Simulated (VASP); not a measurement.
**V: single point with PBE**

V:

```
V
1.0
     4.51135    0.00000    0.00000
    -2.25568    3.90695    0.00000
     0.00000    0.00000    2.42145
V
3
Direct
  0.00000 0.00000 0.00000
  0.33333 0.66667 0.50000
  0.66667 0.33333 0.50000
```

This isn't the form of V at room conditions, which is bcc.

| Quantity | Value |
| --- | --- |
| Program | VASP 6.6.1 |
| Task | single point |
| Functional | PBE |
| Potentials or basis | VASP PAW PBE potentials, release 64 (V_sv) |
| Cutoff | 520 eV |
| k mesh | 11 × 11 × 17 |
| Occupations | fermi-dirac, width 0.1 eV |
| Spin | no spin polarisation |

* Pressure: -6.2 GPa
* Band gap on the k mesh: zero (an odd number of electrons rules out a gap without spin polarisation)

Stress tensor (GPa, compression positive):
```
-6.23  0.00  0.00
 0.00 -6.23  0.00
 0.00  0.00 -6.10
```

Levels at points of the mesh, in eV from the Fermi level:
| k point | band 17 | band 18 | band 19 | band 20 | band 21 | band 22 | band 23 | band 24 |
| --- | --- | --- | --- | --- | --- | --- | --- | --- |
| (0.00, 0.00, 0.00) | -1.32 | -1.32 | -1.31 | -0.79 | 0.48 | 0.48 | 2.21 | 2.21 |

Run time: 79 s on 1 thread of Intel(R) Xeon(R) 6975P-C (Granite Rapids) (shared host), peak memory 0.24 GiB.

Caveat: the cell stands under tension.
